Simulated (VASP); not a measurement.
The system is BeAl3.

```
Be Al
1.0
     2.84726    0.00000    0.00000
    -1.42363    2.46580    0.00000
     0.00000    0.00000    8.44904
Be Al
1 3
Direct
  0.33333 0.66667 0.50000
  0.00000 0.00000 0.72469
  0.33333 0.66667 0.00000
  0.00000 0.00000 0.27531
```

The cell was generated, and may not be a known phase.

| Property | Result |
| --- | --- |
| Program | VASP 6.6.1 |
| Task | relaxation of cell and atoms |
| Functional | PBE |
| Potentials or basis | VASP PAW PBE potentials, release 64 (Be, Al) |
| Cutoff | 600 eV |
| k mesh | 18 × 18 × 6 |
| Occupations | gaussian, width 0.1 eV |
| Spin | no spin polarisation |

At the start: pressure -0.4 GPa; volume 14.83 Å³/atom.

Question: Where does the relaxation end?

Answer: Over 7 steps the energy falls by 9.4 meV/atom and the volume is 14.69 Å³/atom (-0.9 %); space group P-6m2 (No. 187, to 0.1 Å) before and after.

Step by step:
```
step  energy change (eV)  largest force (eV/Å)  pressure (GPa)  volume (Å³)
   1              0.0000                0.0187           -0.44        59.32
   2             -0.0209                0.0080           -0.15        58.96
   3             -0.0322                0.0035            0.27        58.59
   4             -0.0314                0.0076            1.48        57.82
   5             -0.0362                0.0062            0.81        58.21
   6             -0.0374                0.0072           -0.32        59.00
   7             -0.0377                0.0032            0.01        58.76
```

Final structure:
```
CELL_PARAMETERS angstrom
2.77866 0.00000 0.00000
-1.38933 2.40639 0.00000
0.00000 0.00000 8.78839
ATOMIC_POSITIONS crystal
Be 0.33333 0.66667 0.50000
Al 0.00000 0.00000 0.72439
Al 0.33333 0.66667 0.00000
Al 0.00000 0.00000 0.27561
```

Caveat: the highest band is partly filled, so the run has too few bands.

Cost: the PBE cell relaxation behind this (4 atoms in its input) took 6.6 min of wall time on one MPI rank of virtual AMD Turin. Command: `mpirun -np 1 vasp_std > vasp.out`. The host was shared, so the time is rough.
